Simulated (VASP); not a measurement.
# SnTe2: single point with r2SCAN

Crystal: SnTe2.

```xyz
3
Lattice="0.0000 3.7010 3.7010 3.7010 0.0000 3.7010 3.7010 3.7010 0.0000" Properties=species:S:1:pos:R:3 pbc="T T T"
Sn   -0.0354    0.1218    0.0555
Te    1.8847    1.7915    1.7069
Te    5.5503    5.4973    5.6436
```

| Item | Value |
| --- | --- |
| Program | VASP 6.6.1 |
| Task | single point |
| Functional | r2SCAN |
| Potentials or basis | VASP PAW PBE potentials, release 64 (Sn_d, Te) |
| Cutoff | 520 eV |
| k mesh | 4 × 4 × 4 |
| Occupations | fermi-dirac, width 0.039 eV |
| Spin | no spin polarisation |

```yaml
Pressure: 0.9 GPa
Largest_force: 0.297 eV/Å
Band_gap_on_the_k_mesh: zero (bands 13 and 14 overlap by 1.62 eV)
```

Forces in eV/Å, atoms in the order of the input:
```
Sn  -0.086 -0.184 -0.094
Te   0.076  0.036  0.285
Te   0.009  0.148 -0.190
```

Stress tensor (GPa, compression positive):
```
 1.04  1.51 -0.02
 1.51  1.15  0.01
-0.02  0.01  0.38
```

Levels at points of the mesh, in eV from the Fermi level:
| k point | band 10 | band 11 | band 12 | band 13 | band 14 | band 15 | band 16 | band 17 |
| --- | --- | --- | --- | --- | --- | --- | --- | --- |
| (0.00, 0.00, 0.00) | -2.91 | -2.78 | -1.93 | -1.35 | -0.94 | 1.18 | 1.85 | 2.36 |
| (0.50, 0.00, 0.00) | -2.79 | -2.63 | -2.41 | -1.93 | 0.55 | 3.43 | 3.78 | 4.69 |
| (0.00, 0.50, 0.00) | -2.89 | -2.61 | -2.25 | -1.82 | 0.62 | 3.39 | 3.76 | 4.64 |
| (0.00, 0.00, 0.50) | -2.90 | -2.43 | -1.99 | -1.51 | 1.01 | 3.23 | 3.54 | 4.79 |
| (0.50, 0.50, 0.50) | -2.83 | -2.45 | -2.08 | -1.51 | 0.95 | 3.22 | 3.54 | 4.85 |
| (0.50, 0.50, 0.00) | -4.33 | -1.71 | 0.33 | 0.47 | 1.17 | 2.57 | 4.29 | 4.59 |
| (0.00, 0.50, 0.50) | -4.40 | -1.71 | 0.40 | 0.48 | 1.08 | 2.54 | 4.34 | 4.46 |
| (0.50, 0.00, 0.50) | -4.48 | -1.75 | 0.43 | 0.47 | 1.08 | 2.47 | 4.36 | 4.55 |

Run time: 2 min on 1 thread of Intel(R) Xeon(R) 6975P-C (Granite Rapids) (shared host), peak memory 0.29 GiB.

Caveat: the k points lie up to 0.37 Å⁻¹ apart, too coarse for converged energies and pressures of a metal; the atoms stand as in a frame of molecular dynamics; the PAW data sets were made with another functional, which shifts forces and pressure a little; spin-orbit coupling is left out, which moves the levels of the heavy elements.
